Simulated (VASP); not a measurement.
# SiO2: single point with PBE

SiO2:

```
Si O
1.0
     5.08316    0.00000    0.00000
     0.00000    5.08316    0.00000
     0.00000    0.00000    7.10043
Si O
4 8
Direct
  0.29391 0.29391 0.00000
  0.20609 0.79391 0.25000
  0.70609 0.70609 0.50000
  0.79391 0.20609 0.75000
  0.24119 0.09354 0.17424
  0.40646 0.74119 0.42424
  0.75881 0.90646 0.67424
  0.59354 0.25881 0.92424
  0.74119 0.40646 0.57576
  0.90646 0.75881 0.32576
  0.25881 0.59354 0.07576
  0.09354 0.24119 0.82576
```

```yaml
Program: VASP 6.6.1
Task: single point
Functional: PBE
Potentials_or_basis: VASP PAW PBE potentials, release 64 (Si, O)
Cutoff: 600 eV
k_mesh: 6 × 6 × 4
Occupations: gaussian, width 0.02 eV
Spin: no spin polarisation
Dipole_correction: no
Further_INCAR_settings: ALGO = Normal; EDIFF = 1e-06; NBANDS = 44
```

The pressure is -0.1 GPa and the largest force is 0.022 eV/Å. The band gap on the k mesh is 5.51 eV.

Forces on the atoms (eV/Å):
```
Si   0.016  0.016  0.000
Si  -0.016  0.016  0.000
Si  -0.016 -0.016  0.000
Si   0.016 -0.016  0.000
O    0.000 -0.005 -0.007
O    0.005  0.000 -0.007
O    0.000  0.005 -0.007
O   -0.005  0.000 -0.007
O    0.000  0.005  0.007
O    0.005  0.000  0.007
O    0.000 -0.005  0.007
O   -0.005  0.000  0.007
```

Levels at points of the mesh, in eV from the valence-band top:
```
           k point  band 28  band 29  band 30  band 31  band 32  band 33  band 34  band 35  band 36  band 37
(0.00, 0.00, 0.00)    -1.14    -0.66    -0.25    -0.25     0.00     5.51     8.67     8.67     8.87     8.87
(0.50, 0.00, 0.00)    -1.01    -0.63    -0.63    -0.45    -0.45     7.48     7.48     9.12     9.12     9.41
(0.50, 0.50, 0.00)    -1.31    -0.59    -0.59    -0.55    -0.55     8.50     8.50     8.58     8.58     9.71
(0.00, 0.00, 0.50)    -0.73    -0.49    -0.49    -0.39    -0.39     6.71     6.71     9.32     9.32     9.34
(0.50, 0.00, 0.50)    -0.97    -0.92    -0.92    -0.16    -0.16     7.71     7.71     8.71     8.71     9.10
(0.50, 0.50, 0.50)    -1.33    -0.64    -0.64    -0.64    -0.64     9.02     9.02     9.02     9.02     9.52
```

It took 7.1 min on 1 thread of Oxide Virtual Turin-like Processor (shared host), peak memory 0.38 GiB.

A k mesh can miss the band edges. As with any semilocal functional, this PBE gap is likely too small.
